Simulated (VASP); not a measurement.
Here is a VASP 6.6.1 calculation.

INCAR

```
  ALGO = Normal
  EDIFF = 1E-6
  ENCUT = 520
  GGA = PE
  ISIF = 2
  ISMEAR = -4
  ISPIN = 2
  LASPH = T
  LCHARG = F
  LORBIT = 11
  LREAL = F
  LWAVE = F
  MAGMOM = 0 0
  NBANDS = 20
  NELM = 150
  PREC = Accurate
  SIGMA = 0.1
```

Contents of KPOINTS:

```
k-points
0
Gamma
  11 11 11
```

Contents of POSCAR:

```
Cs
1.0
    0.0000000000      5.7717042268      5.7717042268
    5.7717042268      0.0000000000      5.7717042268
    5.7717042268      5.7717042268      0.0000000000
Cs
2
Direct
    0.0000000000      0.0000000000      0.0000000000
    0.2500000000      0.2500000000      0.2500000000
```

Potentials or basis: VASP PAW PBE potentials, release 64 (Cs_sv).

Command:

```console
$ cat potpaw_PBE.64/Cs_sv/POTCAR > POTCAR
$ mpirun -np 1 vasp_std > vasp.out
```

Estimate the pressure.

0.0 GPa.

Predict the net moment.

0.00 μB per cell.

Caveat: tetrahedron occupations give inexact forces and stress in metals.

Timing: the PBE single point behind this (2 atoms in its input) took 14 min of wall time on one MPI rank of Intel Xeon (Emerald Rapids). The host was shared, so the time is rough.
